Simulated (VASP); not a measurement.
# CuSbSe4 (P2/m) in VASP: single point with PBE

Aim: the single point of CuSbSe4 with PBE.

Program: VASP 6.6.1. These are calculated values, not measurements. Logs are shortened: lines on timing, memory, paths and dates and some standing lists are left out, and cuts for length are marked.

## Step 1: The cell of the first run

Symmetry: P2/m, No. 10, monoclinic system. Conventional cell: a = 6.733 Å, b = 3.681 Å, c = 7.695 Å, α = 90.00°, β = 99.64°, γ = 90.00°. Cu (site symmetry 2/m) has 6 Se at 2.38 to 3.20 Å within 3.3 Å. Sb (site symmetry 2/m) has 6 Se at 2.66 to 2.75 Å within 3.5 Å. Within 3.5 Å of Se (site symmetry m) lie 2 Sb at 2.66 Å and 1 Cu at 3.20 Å. Se (site symmetry m) has 2 Cu at 2.38 Å and 1 Sb at 2.75 Å and 1 Se at 3.03 Å within 3.1 Å.

The cell was generated, and may not be a known phase.

## Step 2: Single point, PBE

Input file INCAR:

```
ALGO = Normal
EDIFF = 1E-6
ENCUT = 520
GGA = PE
ISIF = 2
ISMEAR = 0
LASPH = True
LCHARG = False
LREAL = False
LWAVE = False
NBANDS = 29
NELM = 80
PREC = Accurate
SIGMA = 0.1
```

Input file KPOINTS:

```
k-points
0
Gamma
  6 8 4
```

Input file POSCAR:

```
CuSbSe4
1.0
    6.7325085253      0.0000000000     -0.0398514240
    0.0000000000      3.6805319049      0.0000000000
   -1.2433648066      0.0000000000      7.5943636119
Cu Sb Se
1 1 4
Direct
    0.0000000000      0.0000000000      0.0000000000
    0.5000000000      0.5000000000      0.0000000000
    0.4397446683      0.0000000000      0.2361910000
    0.8970330524      0.5000000000      0.1608360605
    0.1029669476      0.5000000000      0.8391639395
    0.5602553317      1.0000000000      0.7638090000
```

Potentials or basis: VASP PAW PBE potentials, release 64 (Cu, Sb, Se).

Command:

```console
$ cat potpaw_PBE.64/Cu/POTCAR potpaw_PBE.64/Sb/POTCAR potpaw_PBE.64/Se/POTCAR > POTCAR
$ mpirun -np 1 vasp_std > vasp.out
```

OUTCAR:

```text
EDIFF = 1E-6
   ENCUT = 520
   GGA = PE
   ISIF = 2
   ISMEAR = 0
   LASPH = True
   LREAL = False
   NELM = 80
   PREC = Accurate

 ion  position               nearest neighbor table
   1  0.000  0.000  0.000-   4 2.38   5 2.38   4 2.38   5 2.38
   2  0.500  0.500  0.000-   3 2.66   6 2.66   3 2.66   6 2.66   5 2.75   4 2.75
   3  0.440  0.000  0.236-   2 2.66   2 2.66
   4  0.897  0.500  0.161-   1 2.38   1 2.38   2 2.75
   5  0.103  0.500  0.839-   1 2.38   1 2.38   2 2.75
   6  0.560  0.000  0.764-   2 2.66   2 2.66

  LATTYP: Found a simple monoclinic cell.
 ALAT       =     6.7326264696
 B/A-ratio  =     0.5466710386
 C/A-ratio  =     1.1430121195
 COS(beta)  =    -0.1674094745

  Lattice vectors:

 A1 = (   6.7325085253,   0.0000000000,  -0.0398514240)
 A2 = (   0.0000000000,   3.6805319049,   0.0000000000)
 A3 = (  -1.2433648066,   0.0000000000,   7.5943636119)

Analysis of symmetry for initial positions (statically):
=====================================================================
 Subroutine PRICEL returns:
 Original cell was already a primitive cell.

 Routine SETGRP: Setting up the symmetry group for a
 simple monoclinic supercell.

 Subroutine GETGRP returns: Found  4 space group operations
 (whereof  4 operations were pure point group operations)
 out of a pool of  4 trial point group operations.

The static configuration has the point symmetry C_2h.

Analysis of symmetry for dynamics (positions and initial velocities):
=====================================================================
 Subroutine PRICEL returns:
 Original cell was already a primitive cell.

 Routine SETGRP: Setting up the symmetry group for a
 simple monoclinic supercell.

 Subroutine GETGRP returns: Found  4 space group operations
 (whereof  4 operations were pure point group operations)
 out of a pool of  4 trial point group operations.

The dynamic configuration has the point symmetry C_2h.

 Subroutine INISYM returns: Found  4 space group operations
 (whereof  4 operations are pure point group operations),
 and found     1 'primitive' translations

----------------------------------------------------------------------------------------

                                     Primitive cell

  volume of cell :     188.0000

  direct lattice vectors                    reciprocal lattice vectors
     6.732508525  0.000000000 -0.039851424     0.148677131  0.000000000  0.024341725
     0.000000000  3.680531905  0.000000000     0.000000000  0.271699859  0.000000000
    -1.243364807  0.000000000  7.594363612     0.000780183  0.000000000  0.131804336

  length of vectors
     6.732626470  3.680531905  7.695473651     0.150656593  0.271699859  0.131806645

  position of ions in fractional coordinates (direct lattice)
     0.000000000  0.000000000  0.000000000
     0.500000000  0.500000000  0.000000000
     0.439744668  0.000000000  0.236191000
     0.897033052  0.500000000  0.160836061
     0.102966948  0.500000000  0.839163939
     0.560255332  0.000000000  0.763809000

  ion indices of the primitive-cell ions
   primitive index   ion index
                 1           1
                 2           2
                 3           3
                 4           4
                 5           5
                 6           6

----------------------------------------------------------------------------------------

 KPOINTS: k-points

Automatic generation of k-mesh.
 Grid dimensions read from file:
 generate k-points for:    6    8    4

 Generating k-lattice:

  Cartesian coordinates                     Fractional coordinates (reciprocal lattice)
     0.024779522  0.000000000  0.004056954     0.166666667  0.000000000 -0.000000000
     0.000000000  0.033962482  0.000000000     0.000000000  0.125000000  0.000000000
     0.000195046  0.000000000  0.032951084     0.000000000  0.000000000  0.250000000

  Length of vectors
     0.025109432  0.033962482  0.032951661

  Shift w.r.t. Gamma in fractional coordinates (k-lattice)
     0.000000000  0.000000000  0.000000000

 Subroutine IBZKPT returns following result:
 ===========================================

 Found     70 irreducible k-points:

 Following reciprocal coordinates:
            Coordinates               Weight
  0.000000  0.000000  0.000000      1.000000
  0.166667  0.000000  0.000000      2.000000
  0.333333  0.000000  0.000000      2.000000
  0.500000  0.000000  0.000000      1.000000
  0.000000  0.125000  0.000000      2.000000
  0.166667  0.125000  0.000000      4.000000
[... 16 lines left out ...]
  0.333333  0.000000  0.250000      2.000000
  0.500000  0.000000  0.250000      2.000000
 [... further k-points ...]
   k-points           NKPTS =     70   k-points in BZ     NKDIM =     70   number of bands    NBANDS=     29
   number of dos      NEDOS =    301   number of ions     NIONS =      6
   total plane-waves  NPLWV =  84000
   dimension x,y,z NGX =    50 NGY =   28 NGZ =   60
   dimension x,y,z NGXF=   100 NGYF=   56 NGZF=  120
   ions per type =               1   1   4
   NGX,Y,Z   is equivalent  to a cutoff of  12.35, 12.65, 12.96 a.u.
   NGXF,Y,Z  is equivalent  to a cutoff of  24.69, 25.29, 25.92 a.u.
 SYSTEM =  unknown system
   PREC   = accura    normal or accurate (medium, high low for compatibility)
   ISTART =      0    job   : 0-new  1-cont  2-samecut
   ICHARG =      2    charge: 1-file 2-atom 10-const
   ISPIN  =      1    spin polarized calculation?
   LNONCOLLINEAR =      F non collinear calculations
   LSORBIT =      F    spin-orbit coupling
   LASPH  =      T    aspherical Exc in radial PAW
   ENCUT  =  520.0 eV  38.22 Ry    6.18 a.u.  12.52  6.84 14.31*2*pi/ulx,y,z
   NELM   =     80;   NELMIN=  2; NELMDL= -5     # of ELM steps
   EDIFF  = 0.1E-05   stopping-criterion for ELM
   LREAL  =      F    real-space projection
   EDIFFG = 0.1E-04   stopping-criterion for IOM
   NSW    =      0    number of steps for IOM
   IBRION =     -1    ionic relax: 0-MD 1-quasi-New 2-CG
   NFREE  =      0    steps in history (QN), initial steepest desc. (CG)
   ISIF   =      2    stress and relaxation
   ISYM   =      2    0-nonsym 1-usesym 2-fastsym
   POTIM  = 0.5000    time-step for ionic-motion
   TEBEG  =    0.0;   TEEND  =   0.0 temperature during run
   PSTRESS=    0.0 pullay stress
   NELECT =      40.0000    total number of electrons
   NUPDOWN=      -1.0000    fix difference up-down
   EMIN   =  10.00;   EMAX   =-10.00  energy-range for DOS
   EFERMI =   0.00;   METHOD = LEGACY
   ISMEAR =     0;   SIGMA  =   0.10  broadening in eV -4-tet -1-fermi 0-gaus
   EFERMI_NEDOS =   21; number of points for ismear=-14 and -15
   IALGO  =     38    algorithm
   IMIX   =      4    mixing-type and parameters
     AMIX     =   0.40;   BMIX     =  1.00
     AMIX_MAG =   1.60;   BMIX_MAG =  1.00
  volume/ion in A,a.u.               =      31.33       211.45
  Fermi-wavevector in a.u.,A,eV,Ry     =   0.977332  1.846890 12.995990  0.955178
  Thomas-Fermi vector in A             =   2.108021
   LORBIT       =      0    0 simple, 1 ext, 2 COOP (PROOUT), +10 PAW based schemes
   GGA     = PE    functional components
   LHFCALC =     F    Hartree Fock is set to
   AEXX    =    0.0000 exact exchange contribution
   IVDW    =     0    specifies the selected vdW correction
   LEPSILON=     F    determine dielectric tensor
   LRPA    =     F    only Hartree local field effects (RPA)
 non-spin polarized calculation
 Gauss-broadening in eV      SIGMA  =   0.10
  energy-cutoff  :      520.00
  volume of cell :      188.00
 maximum number of plane-waves:      5094
   NGX = 25   NGY = 13   NGZ = 29

 number of electron      40.0000011 magnetization

 Free energy of the ion-electron system (eV)
  ---------------------------------------------------
  ext. energy  EPLUGINS =         0.00000000
  ---------------------------------------------------
  free energy    TOTEN  =       -21.95223996 eV

  energy without entropy =      -21.94318413  energy(sigma->0) =      -21.94771205

 E-fermi :   1.6953     XC(G=0):  -7.9493

 val. band max:        1.6839755523   @ k =   0.5000   0.0000   0.2500
 cond. band min:       1.7283590700   @ k =   0.3333   0.5000   0.2500
 fundamental gap:      0.0443835177
 Fermi energy:         1.6953481032

 k-point     1 :       0.0000    0.0000    0.0000
  band No.  band energies     occupation
      1     -12.5642      2.00000
      2     -11.1207      2.00000
      3     -10.8864      2.00000
      4     -10.5586      2.00000
      5      -6.4091      2.00000
      6      -3.1688      2.00000
[... 21 lines left out ...]
     28       7.6151      0.00000
     29       7.8828      0.00000

 k-point     2 :       0.1667    0.0000    0.0000
  band No.  band energies     occupation
      1     -12.5073      2.00000
      2     -11.3408      2.00000
      3     -10.7743      2.00000
      4     -10.5289      2.00000
      5      -6.3566      2.00000
      6      -3.3516      2.00000
[... 21 lines left out ...]
     28       7.5054      0.00000
     29       8.0081      0.00000

 k-point     3 :       0.3333    0.0000    0.0000
  band No.  band energies     occupation
      1     -12.3465      2.00000
      2     -11.6800      2.00000
      3     -10.6812      2.00000
      4     -10.4868      2.00000
      5      -6.2516      2.00000
      6      -3.4049      2.00000
[... 21 lines left out ...]
     28       7.5723      0.00000
     29       8.2982      0.00000

 k-point     4 :       0.5000    0.0000    0.0000
  band No.  band energies     occupation
      1     -12.1815      2.00000
      2     -11.9124      2.00000
      3     -10.6465      2.00000
      4     -10.4758      2.00000
      5      -6.1993      2.00000
      6      -3.3979      2.00000
[... 597 lines left out ...]
     28       7.6038      0.00000
     29       8.0894      0.00000

 k-point    23 :       0.3333    0.0000    0.2500
  band No.  band energies     occupation
      1     -12.3383      2.00000
      2     -11.6763      2.00000
      3     -10.7180      2.00000
      4     -10.4783      2.00000
      5      -6.1903      2.00000
      6      -3.3913      2.00000
[... 21 lines left out ...]
     28       7.3740      0.00000
     29       8.1642      0.00000

 k-point    24 :       0.5000    0.0000    0.2500
  band No.  band energies     occupation
      1     -12.1716      2.00000
      2     -11.9106      2.00000
      3     -10.6796      2.00000
      4     -10.4708      2.00000
      5      -6.1371      2.00000
      6      -3.3925      2.00000
[... 21 lines left out ...]
     28       7.3690      0.00000
     29       8.5476      0.00000

 [... further k-points ...]

------------------------ aborting loop because EDIFF is reached ----------------------------------------

  FORCE on cell =-STRESS in cart. coord.  units (eV):
  Direction    XX          YY          ZZ          XY          YZ          ZX
  --------------------------------------------------------------------------------------
  -------------------------------------------------------------------------------------
  Total        0.0299349      0.1976376      0.0711118      0.0000000      0.0000000     -0.0382679
  in kB        0.2551115      1.6843116      0.6060303      0.0000000      0.0000000     -0.3261274
  external PRESSURE =       0.8484844 kB  Pullay stress =       0.0000000 kB

 VOLUME and BASIS-vectors are now :
 -----------------------------------------------------------------------------
  energy-cutoff  :      520.00
  volume of cell :      188.00
      direct lattice vectors                 reciprocal lattice vectors
     6.732508525  0.000000000 -0.039851424     0.148677131  0.000000000  0.024341725
     0.000000000  3.680531905  0.000000000     0.000000000  0.271699859  0.000000000
    -1.243364807  0.000000000  7.594363612     0.000780183  0.000000000  0.131804336

 POSITION                                       TOTAL-FORCE (eV/Angst)
 -----------------------------------------------------------------------------------
      0.00000      0.00000      0.00000         0.000000      0.000000     -0.000000
      3.36625      1.84027     -0.01993         0.000000      0.000000     -0.000000
      2.66691      0.00000      1.77620         0.002014     -0.000000      0.009036
      5.83930      1.84027      1.18570        -0.012426      0.000000      0.012293
     -0.35016      1.84027      6.36881         0.012426      0.000000     -0.012293
      2.82223      0.00000      5.77832        -0.002014      0.000000     -0.009036
 -----------------------------------------------------------------------------------
    total drift:                                0.000000      0.000000      0.000000

  FREE ENERGIE OF THE ION-ELECTRON SYSTEM (eV)
  ---------------------------------------------------
  free  energy   TOTEN  =       -21.9522399649 eV

  energy  without entropy=      -21.9431841343  energy(sigma->0) =      -21.94771205
```

Run time: 14 min. Hardware: 1 thread of AMD EPYC 7R13, shared host; peak memory 0.53 GiB.

Results:

* Free energy: -21.9522 eV
* Pressure: 0.1 GPa
* Largest force: 0.017 eV/Å
* Band gap on the k mesh: zero (bands 20 and 21 overlap by 0.27 eV)

Forces in eV/Å, atoms in the order of the input:
```
Cu   0.000  0.000  0.000
Sb   0.000  0.000  0.000
Se   0.002  0.000  0.009
Se  -0.012  0.000  0.012
Se   0.012  0.000 -0.012
Se  -0.002  0.000 -0.009
```

Caveat: spin-orbit coupling is left out, which moves the levels of the heavy elements; this functional lacks dispersion, which binds layers or chains, so the pressure and a relaxed spacing across them are unreliable.

The gap in the log of VASP goes by the Fermi energy; the results here count the filled bands.